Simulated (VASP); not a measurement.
# Os (P6_3/mmc) in VASP: notebook, part 2 of 2

VASP 6.6.1.

### Step 3. Single point, BLYP (13.77 Å³/atom)

This run uses another cell than the first one, of 13.77 Å³/atom.

Contents of INCAR:

```
SYSTEM = Os
  AGGAC = 1.0
  AGGAX = 1.0
  ALDAC = 0.0
  ALDAX = 1.0
  ALGO = Normal
  EDIFF = 1E-7
  ENCUT = 520
  GGA = B5
  ISIF = 2
  ISMEAR = -1
  LASPH = .TRUE.
  LCHARG = .FALSE.
  LREAL = .FALSE.
  LWAVE = .FALSE.
  NBANDS = 24
  NELM = 60
  PREC = Accurate
  SIGMA = 0.1
```

Contents of KPOINTS:

```
k-points
0
G
  15 15 4
  0 0 0
```

Contents of POSCAR:

```
Os
1.0
    2.7073127723      0.0000000000      0.0000000000
   -1.3536563861      2.3446016368      0.0000000000
    0.0000000000      0.0000000000      8.6795928416
Os
4
Direct
    0.0000000000      1.0000000000      0.0000000000
    1.0000000000      1.0000000000      0.5000000000
    0.3333333333      0.6666666667      0.2500000000
    0.6666666667      0.3333333333      0.7500000000
```

Potentials or basis: VASP PAW PBE potentials, release 64 (Os).

Launch:

```console
> cat potpaw_PBE.64/Os/POTCAR > POTCAR
> mpirun -np 1 vasp_std > vasp.out
```

OUTCAR:

```text
SYSTEM = Os
   EDIFF = 1E-7
   ENCUT = 520
   GGA = B5
   ISIF = 2
   ISMEAR = -1
   LASPH = .TRUE.
   LREAL = .FALSE.
   NELM = 60
   PREC = Accurate

 ion  position               nearest neighbor table
   1  0.000  0.000  0.000-   3 2.67   4 2.67   3 2.67   4 2.67   4 2.67   3 2.67
   2  0.000  0.000  0.500-   3 2.67   4 2.67   3 2.67   4 2.67   4 2.67   3 2.67
   3  0.333  0.667  0.250-   1 2.67   2 2.67   1 2.67   2 2.67   1 2.67   2 2.67
   4  0.667  0.333  0.750-   1 2.67   2 2.67   1 2.67   2 2.67   1 2.67   2 2.67

  LATTYP: Found a hexagonal cell.
 ALAT       =     2.7073127723
 C/A-ratio  =     3.2059808273

  Lattice vectors:

 A1 = (   2.7073127723,   0.0000000000,   0.0000000000)
 A2 = (  -1.3536563861,   2.3446016368,   0.0000000000)
 A3 = (   0.0000000000,   0.0000000000,   8.6795928416)

Analysis of symmetry for initial positions (statically):
=====================================================================
 Subroutine PRICEL returns:
 Original cell was already a primitive cell.

 Routine SETGRP: Setting up the symmetry group for a
 hexagonal supercell.

 Subroutine GETGRP returns: Found 24 space group operations
 (whereof 12 operations were pure point group operations)
 out of a pool of 24 trial point group operations.

The static configuration has the point symmetry D_3d.
 The point group associated with its full space group is D_6h.

Analysis of symmetry for dynamics (positions and initial velocities):
=====================================================================
 Subroutine PRICEL returns:
 Original cell was already a primitive cell.

 Routine SETGRP: Setting up the symmetry group for a
 hexagonal supercell.

 Subroutine GETGRP returns: Found 24 space group operations
 (whereof 12 operations were pure point group operations)
 out of a pool of 24 trial point group operations.

The dynamic configuration has the point symmetry D_3d.
 The point group associated with its full space group is D_6h.

 Subroutine INISYM returns: Found 24 space group operations
 (whereof 12 operations are pure point group operations),
 and found     1 'primitive' translations

----------------------------------------------------------------------------------------

                                     Primitive cell

  volume of cell :      55.0943

  direct lattice vectors                    reciprocal lattice vectors
     2.707312772  0.000000000  0.000000000     0.369369956  0.213255844  0.000000000
    -1.353656386  2.344601637  0.000000000     0.000000000  0.426511687  0.000000000
     0.000000000  0.000000000  8.679592842     0.000000000  0.000000000  0.115212778

  length of vectors
     2.707312772  2.707312772  8.679592842     0.426511687  0.426511687  0.115212778

  position of ions in fractional coordinates (direct lattice)
     0.000000000  0.000000000  0.000000000
     0.000000000  0.000000000  0.500000000
     0.333333333  0.666666667  0.250000000
     0.666666667  0.333333333  0.750000000

  ion indices of the primitive-cell ions
   primitive index   ion index
                 1           1
                 2           2
                 3           3
                 4           4

----------------------------------------------------------------------------------------

 KPOINTS: k-points

Automatic generation of k-mesh.
 Grid dimensions read from file:
 generate k-points for:   15   15    4

 Generating k-lattice:

  Cartesian coordinates                     Fractional coordinates (reciprocal lattice)
     0.024624664  0.014217056  0.000000000     0.066666667  0.000000000  0.000000000
     0.000000000  0.028434112  0.000000000     0.000000000  0.066666667  0.000000000
     0.000000000  0.000000000  0.028803194     0.000000000  0.000000000  0.250000000

  Length of vectors
     0.028434112  0.028434112  0.028803194

  Shift w.r.t. Gamma in fractional coordinates (k-lattice)
     0.000000000  0.000000000  0.000000000

 Subroutine IBZKPT returns following result:
 ===========================================

 Found     81 irreducible k-points:

 Following reciprocal coordinates:
            Coordinates               Weight
  0.000000  0.000000  0.000000      1.000000
  0.066667  0.000000  0.000000      6.000000
  0.133333  0.000000  0.000000      6.000000
  0.200000  0.000000  0.000000      6.000000
  0.266667  0.000000  0.000000      6.000000
  0.333333  0.000000  0.000000      6.000000
[... 16 lines left out ...]
  0.333333  0.200000  0.000000     12.000000
  0.400000  0.200000  0.000000      6.000000
 [... further k-points ...]
   k-points           NKPTS =     81   k-points in BZ     NKDIM =     81   number of bands    NBANDS=     24
   number of dos      NEDOS =    301   number of ions     NIONS =      4
   total plane-waves  NPLWV =  28000
   dimension x,y,z NGX =    20 NGY =   20 NGZ =   70
   dimension x,y,z NGXF=    40 NGYF=   40 NGZF=  140
   ions per type =               4
   NGX,Y,Z   is equivalent  to a cutoff of  12.28, 12.28, 13.41 a.u.
   NGXF,Y,Z  is equivalent  to a cutoff of  24.56, 24.56, 26.82 a.u.
 SYSTEM =  Os
   PREC   = accura    normal or accurate (medium, high low for compatibility)
   ISTART =      0    job   : 0-new  1-cont  2-samecut
   ICHARG =      2    charge: 1-file 2-atom 10-const
   ISPIN  =      1    spin polarized calculation?
   LNONCOLLINEAR =      F non collinear calculations
   LSORBIT =      F    spin-orbit coupling
   LASPH  =      T    aspherical Exc in radial PAW
   ENCUT  =  520.0 eV  38.22 Ry    6.18 a.u.   5.03  5.03 16.14*2*pi/ulx,y,z
   NELM   =     60;   NELMIN=  2; NELMDL= -5     # of ELM steps
   EDIFF  = 0.1E-06   stopping-criterion for ELM
   LREAL  =      F    real-space projection
   EDIFFG = 0.1E-05   stopping-criterion for IOM
   NSW    =      0    number of steps for IOM
   IBRION =     -1    ionic relax: 0-MD 1-quasi-New 2-CG
   NFREE  =      0    steps in history (QN), initial steepest desc. (CG)
   ISIF   =      2    stress and relaxation
   ISYM   =      2    0-nonsym 1-usesym 2-fastsym
   POTIM  = 0.5000    time-step for ionic-motion
   TEBEG  =    0.0;   TEEND  =   0.0 temperature during run
   PSTRESS=    0.0 pullay stress
   NELECT =      32.0000    total number of electrons
   NUPDOWN=      -1.0000    fix difference up-down
   EMIN   =  10.00;   EMAX   =-10.00  energy-range for DOS
   EFERMI =   0.00;   METHOD = LEGACY
   ISMEAR =    -1;   SIGMA  =   0.10  broadening in eV -4-tet -1-fermi 0-gaus
   EFERMI_NEDOS =   21; number of points for ismear=-14 and -15
   IALGO  =     38    algorithm
   IMIX   =      4    mixing-type and parameters
     AMIX     =   0.40;   BMIX     =  1.00
     AMIX_MAG =   1.60;   BMIX_MAG =  1.00
  volume/ion in A,a.u.               =      13.77        92.95
  Fermi-wavevector in a.u.,A,eV,Ry     =   1.365911  2.581198 25.384581  1.865714
  Thomas-Fermi vector in A             =   2.492098
   LORBIT       =      0    0 simple, 1 ext, 2 COOP (PROOUT), +10 PAW based schemes
   GGA     = B5    functional components
   LHFCALC =     F    Hartree Fock is set to
   AEXX    =    0.0000 exact exchange contribution
   IVDW    =     0    specifies the selected vdW correction
   LEPSILON=     F    determine dielectric tensor
   LRPA    =     F    only Hartree local field effects (RPA)
 non-spin polarized calculation
  energy-cutoff  :      520.00
  volume of cell :       55.09
 maximum number of plane-waves:      1515
   NGX = 11   NGY = 11   NGZ = 33

 number of electron      32.0000004 magnetization

 Free energy of the ion-electron system (eV)
  ---------------------------------------------------
  ext. energy  EPLUGINS =         0.00000000
  ---------------------------------------------------
  free energy    TOTEN  =       -37.74085279 eV

  energy without entropy =      -37.63369918  energy(sigma->0) =      -37.68727599

 E-fermi :  10.3133     XC(G=0): -13.4301

 val. band max:       10.3050112066   @ k =   0.0000   0.0000   0.0000
 cond. band min:      10.3174357906   @ k =   0.2667   0.2667   0.2500
 fundamental gap:      0.0124245839
 Fermi energy:        10.3133473293

 k-point     1 :       0.0000    0.0000    0.0000
  band No.  band energies     occupation
      1      -0.5659      2.00000
      2       1.8099      2.00000
      3       1.8161      2.00000
      4       2.4384      2.00000
      5       6.6219      2.00000
      6       6.6525      2.00000
[... 16 lines left out ...]
     23      12.5286      0.00000
     24      12.5286      0.00000
[... 598 lines left out ...]
      2       3.4342      2.00000
      3       4.1719      2.00000
      4       4.8524      2.00000
      5       5.1004      2.00000
      6       5.2529      2.00000
[... 16 lines left out ...]
     23      17.1520      0.00000
     24      17.3844      0.00000

 [... further k-points ...]
[... 5 lines left out ...]
  --------------------------------------------------------------------------------------
  -------------------------------------------------------------------------------------
  Total       12.9083052     12.9083052     14.0983612      0.0000000      0.0000000     -0.0000000
  in kB      375.3815817    375.3815817    409.9891537      0.0000000      0.0000000     -0.0000000
  external PRESSURE =     386.9174391 kB  Pullay stress =       0.0000000 kB

 VOLUME and BASIS-vectors are now :
 -----------------------------------------------------------------------------
  energy-cutoff  :      520.00
  volume of cell :       55.09
      direct lattice vectors                 reciprocal lattice vectors
     2.707312772  0.000000000  0.000000000     0.369369956  0.213255844  0.000000000
    -1.353656386  2.344601637  0.000000000     0.000000000  0.426511687  0.000000000
     0.000000000  0.000000000  8.679592842     0.000000000  0.000000000  0.115212778

 POSITION                                       TOTAL-FORCE (eV/Angst)
 -----------------------------------------------------------------------------------
      0.00000      0.00000      0.00000         0.000000      0.000000     -0.000000
      0.00000      0.00000      4.33980         0.000000      0.000000     -0.000000
     -0.00000      1.56307      2.16990         0.000000     -0.000000     -0.000000
      1.35366      0.78153      6.50969        -0.000000      0.000000      0.000000
 -----------------------------------------------------------------------------------
    total drift:                                0.000000     -0.000000      0.000000

  FREE ENERGIE OF THE ION-ELECTRON SYSTEM (eV)
  ---------------------------------------------------
  free  energy   TOTEN  =       -37.7408527896 eV

  energy  without entropy=      -37.6336991835  energy(sigma->0) =      -37.68727599
```

OSZICAR:

```text
N       E                     dE             d eps       ncg     rms          rms(c)
DAV:   1     0.261026877867E+03    0.26103E+03   -0.14841E+04  3952   0.128E+03
DAV:   2    -0.230322110533E+02   -0.28406E+03   -0.26073E+03  4136   0.453E+02
DAV:   3    -0.396672053164E+02   -0.16635E+02   -0.15442E+02  4960   0.887E+01
DAV:   4    -0.401101836982E+02   -0.44298E+00   -0.43797E+00  4112   0.160E+01
DAV:   5    -0.401169312739E+02   -0.67476E-02   -0.67436E-02  4720   0.151E+00    0.354E+01
DAV:   6    -0.382970865712E+02    0.18198E+01   -0.18023E+00  4288   0.919E+00    0.168E+01
DAV:   7    -0.377544260491E+02    0.54266E+00   -0.13204E+00  4608   0.764E+00    0.977E-01
DAV:   8    -0.377452959369E+02    0.91301E-02   -0.24155E-02  4368   0.137E+00    0.496E-01
DAV:   9    -0.377413480814E+02    0.39479E-02   -0.64772E-03  5032   0.859E-01    0.212E-01
DAV:  10    -0.377408695471E+02    0.47853E-03   -0.28729E-03  4024   0.487E-01    0.965E-02
DAV:  11    -0.377408769741E+02   -0.74270E-05   -0.10651E-04  4528   0.809E-02    0.598E-02
DAV:  12    -0.377408661751E+02    0.10799E-04   -0.23898E-05  5160   0.562E-02    0.205E-02
DAV:  13    -0.377408522592E+02    0.13916E-04   -0.48022E-06  3976   0.218E-02    0.523E-03
DAV:  14    -0.377408525836E+02   -0.32436E-06   -0.14277E-07  2728   0.282E-03    0.314E-03
DAV:  15    -0.377408527394E+02   -0.15583E-06   -0.13722E-08  2056   0.123E-03    0.190E-03
DAV:  16    -0.377408527896E+02   -0.50181E-07   -0.26604E-09  1984   0.522E-04
   1 F= -.37740853E+02 E0= -.37687276E+02  d E =-.107154E+00
```

stdout:

```text
POSCAR found type information on POSCAR Os
 POSCAR found :  1 types and       4 ions
 scaLAPACK will be used
 -----------------------------------------------------------------------------
|                                                                             |
|                                                                             |
|     You enforced a specific xc type in the INCAR file but a different       |
|     I HOPE YOU KNOW WHAT YOU ARE DOING!                                     |
|                                                                             |
 -----------------------------------------------------------------------------

 LDA part: xc-table for (Slater(with rela. corr.)+VWN5), standard interpolation
 POSCAR, INCAR and KPOINTS ok, starting setup
 FFT: planning ... GRIDC
 FFT: planning ... GRID_SOFT
 FFT: planning ... GRID
 WAVECAR not read
 entering main loop
```

It took 2.4 min on 1 thread of AMD EPYC 7R13, shared host; peak memory 0.23 GiB.

Results:

| Quantity | Value |
| --- | --- |
| Free energy | -37.7409 eV |
| Pressure | 38.7 GPa |
| Band gap on the k mesh | zero (bands 16 and 17 overlap by 3.69 eV) |

Caveat: the cell stands under pressure; the PAW data sets were made with another functional, which shifts forces and pressure a little; spin-orbit coupling is left out, which moves the levels of the heavy elements.
